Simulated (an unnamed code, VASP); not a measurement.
# Te2Mo in VASP and in the unnamed code

File INCAR:

```
SYSTEM = Te2Mo
PREC = Accurate ; ENCUT = 520
EDIFF = 1E-6 ; ISMEAR = 0
SIGMA = 0.02 ; LREAL = .False.
LASPH = .True. ; NELM = 60
ALGO = Normal ; ISIF = 2
LWAVE = .False. ; LCHARG = .False.
GGA = PE ; IBRION = 2
NSW = 60 ; EDIFFG = -0.008
KPAR = 2
```

KPOINTS

```
Automatic mesh
0
Gamma
  12 12 2
  0 0 0
```

Contents of POSCAR:

```
Te2Mo
1.0
    3.5566632826      0.0000000000      0.0000000000
   -1.7783316413      3.0801607555      0.0000000000
    0.0000000000      0.0000000000     14.7183472974
Te Mo
4 2
Direct
    0.3333333333      0.6666666667      0.6296733378
    0.6666666667      0.3333333333      0.1296733378
    0.6666666667      0.3333333333      0.3703266622
    0.3333333333      0.6666666667      0.8703266622
    0.3333333333      0.6666666667      0.2500000000
    0.6666666667      0.3333333333      0.7500000000
```

Input for the unnamed code:

```yaml
crystal:
  lattice:
    - [3.5566632826, 0.0, 0.0]
    - [-1.7783316413, 3.0801607555, 0.0]
    - [0.0, 0.0, 14.7183472974]
  atoms:
    - { symbol: Te, position: [0.3333333333, 0.6666666667, 0.6296733378] }
    - { symbol: Te, position: [0.6666666667, 0.3333333333, 0.1296733378] }
    - { symbol: Te, position: [0.6666666667, 0.3333333333, 0.3703266622] }
    - { symbol: Te, position: [0.3333333333, 0.6666666667, 0.8703266622] }
    - { symbol: Mo, position: [0.3333333333, 0.6666666667, 0.25] }
    - { symbol: Mo, position: [0.6666666667, 0.3333333333, 0.75] }
basis:
  ecutwfc: 420
kpoints:
  mp_grid: { grid: [12, 12, 2] }
hamiltonian:
  xc: pbe
scf:
  occupations: { method: gaussian, width: 0.02 }
output:
  forces: true
  stress: true
  eigenvalues: true
relax:
  adjacent_minimum: "off"
  f_tol: 0.008
  max_steps: 40
```

Change from the starting cell: strain along c alone, the other axes held, atoms relaxed: -4.0 %.

Alike in both runs: task relaxation of the atoms; functional PBE; k mesh 12 × 12 × 2; occupations gaussian, width 0.02 eV; no spin polarisation.

|  | VASP | unnamed code |
| --- | --- | --- |
| version | VASP 6.6.1 | unnamed code |
| potentials or method | VASP PAW PBE potentials, release 64 (Te, Mo_sv) | scalar-relativistic, plane waves, PAW |
| plane-wave cutoff (eV) | 520 | 420 |
| valence electrons in the cell | 52 | 92 |

|  | VASP | unnamed code | unnamed code less VASP |
| --- | --- | --- | --- |
| gap on the k mesh at the Fermi level, each at its own relaxed structure (eV) | 0.94 | 0.94 | 0.000 |

VASP's potentials hold 52 valence electrons a cell and the unnamed code's 92, so a difference there can come from the potentials and not from the codes. The unnamed code's warnings: stress scf threshold loose.

Spin-orbit coupling is off throughout.

Time and hardware:

- unnamed code: 56 s of wall time on 1 thread of an Intel Xeon Platinum 8375C (Ice Lake), started by `dft run input.yaml --threads 1 --pin off --max-ram 2560MiB --backend cpu --events-out ev --progress --plain --runs-dir out`.

Each time is that of a single run on a host shared with other jobs, which can slow it. The unnamed code's time covers its whole relaxation, of 5 steps. The unnamed code was a development build.
